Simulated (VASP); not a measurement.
SnO: single point with r2SCAN+D4

SnO:

```
Sn O
1.0
     3.76215    0.00000    0.00000
     0.00000    3.76215    0.00000
     0.00000    0.00000    4.82087
Sn O
2 2
Direct
  0.50000 0.00000 0.76463
  0.00000 0.50000 0.23537
  0.00000 0.00000 0.00000
  0.50000 0.50000 0.00000
```

```json
{
  "Program": "VASP 6.6.1",
  "Task": "single point",
  "Functional": "r2SCAN",
  "Dispersion": "D4",
  "Potentials or basis": "VASP PAW PBE potentials, release 64 (Sn_d, O)",
  "Cutoff": "520 eV",
  "k mesh": "7 × 7 × 6",
  "Occupations": "fermi-dirac, width 0.05 eV",
  "Spin": "no spin polarisation"
}
```

| Quantity | Value |
| --- | --- |
| Pressure | 3.7 GPa |
| Largest force | 0.633 eV/Å |
| Band gap on the k mesh | 0.33 eV (least direct gap 2.34 eV) |
| Dispersion energy per atom | -0.100 eV |

Forces in eV/Å, atoms in the order of the input:
```
Sn   0.000  0.000 -0.633
Sn   0.000  0.000  0.633
O    0.000  0.000  0.000
O    0.000  0.000  0.000
```

Stress tensor (GPa, compression positive):
```
4.02 0.00 0.00
0.00 4.02 0.00
0.00 0.00 2.92
```

Levels at points of the mesh, in eV from the valence-band top:
| k point | band 17 | band 18 | band 19 | band 20 | band 21 | band 22 | band 23 | band 24 |
| --- | --- | --- | --- | --- | --- | --- | --- | --- |
| (0.00, 0.00, 0.00) | -4.19 | -3.88 | -3.88 | 0.00 | 2.42 | 4.45 | 4.91 | 4.91 |
| (0.00, 0.00, 0.50) | -3.90 | -3.90 | -3.08 | -2.77 | 1.90 | 3.09 | 3.09 | 3.83 |

Run time: 98 s on 1 thread of Intel(R) Xeon(R) 6975P-C (Granite Rapids) (shared host), peak memory 0.21 GiB.

Caveat: the cell stands under pressure; semilocal functionals underestimate gaps, and a narrow one can read as zero; the PAW data sets were made with another functional, which shifts forces and pressure a little; spin-orbit coupling is left out, which moves the levels of the heavy elements. A k mesh can miss the band edges.
